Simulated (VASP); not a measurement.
Runs of VASP 6.6.1 on Ti. The structure is that of space group P6/mmm (No. 191), or close to it. The cells are those of the table. The cell was generated, and may not be a known phase.

```tsv
task	spin	cell	k mesh	cutoff (eV)	gap on the mesh (eV)	pressure (GPa)	relaxed volume (Å³/atom)
single point	collinear	a = 2.738, b = 2.738, c = 2.715 Å, angles 90.0, 90.0, 120.0°, 1 atom	6 × 6 × 6	520	none	-0.1	-
single point	off	a = 2.738, b = 2.738, c = 2.715 Å, angles 90.0, 90.0, 120.0°, 1 atom	6 × 6 × 8	520	none	-0.1	-
relaxation of cell and atoms	off	relaxed from a = 2.903, b = 2.903, c = 2.426 Å, angles 90.0, 90.0, 120.0°, 1 atom	6 × 6 × 8	600	none	0.1	(a)
relaxation of cell and atoms	off	relaxed from a = 2.738, b = 2.738, c = 2.715 Å, angles 90.0, 90.0, 120.0°, 1 atom	24 × 24 × 20	600	none	0.1	17.66
single point	off	a = 2.905, b = 2.905, c = 2.426 Å, angles 90.0, 90.0, 120.1°, 1 atom	4 × 4 × 8	520	none	-0.1	-
```

Alike in all rows: level PBE; potentials or basis VASP PAW PBE potentials, release 64 (Ti_sv); smearing gaussian 0.1 eV.

Task: Estimate the missing entries.

Result: (a) 17.60.

Caveats: some runs use coarse meshes.

A gap of «none» marks levels without a gap at the run's occupations.

Wall time of the runs: PBE single point (3 runs), 7.8 to 9.3 s each; PBE cell relaxation (2 runs), 86 s to 5.7 min each. They ran on one MPI rank of AMD EPYC 9R45 (Zen 5). Launch command: `mpirun -np 1 vasp_std > vasp.out`. The times give a sense of scale, and aren't a controlled comparison. The hosts were shared with other jobs, which can slow a run.
